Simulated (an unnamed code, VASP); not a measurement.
**One calculation of VH, two programs**

```
CELL_PARAMETERS angstrom
2.73558 0.00000 0.00000
-1.36779 2.36908 0.00000
0.00000 0.00000 4.93597
ATOMIC_POSITIONS crystal
V 0.00000 0.00000 0.00000
V 0.00000 0.00000 0.50000
H 0.66667 0.33333 0.75000
H 0.33333 0.66667 0.25000
```

Alike in both runs: task single point; functional r2SCAN; k mesh 11 × 11 × 5; occupations gaussian, width 0.05 eV; collinear spin.

|  | VASP | unnamed code |
| --- | --- | --- |
| version | VASP 6.6.1 | unnamed code |
| potentials or method | VASP PAW PBE potentials, release 64 (V_sv, H), cutoff 520 eV | plane waves, PAW |
| valence electrons in the cell | 28 | 28 |

|  | VASP | unnamed code | unnamed code less VASP |
| --- | --- | --- | --- |
| gap on the k mesh at the Fermi level (eV) | none | none | - |
| pressure (GPa) | -3.3 | -3.9 | -0.62 |
| traceless stress, the component that is largest in VASP (GPa) | 2.87 | 2.61 | -0.258 |
| net moment per atom (μB) | 0.00 | 0.01 | +0.007 |

VASP's potentials were made for PBE, not for r2SCAN. A gap of «none» marks a metal or a gap that the smearing closes. The unnamed code's warnings: seeded moment not kept, stability check not made.

Run times:

- unnamed code: 92 s of wall time on 1 thread of an Intel Xeon Platinum 8259CL (Skylake/Cascade Lake).

Each time is that of a single run on a host shared with other jobs, which can slow it. A run may also have computed things that aren't shown. The unnamed code was a development build.
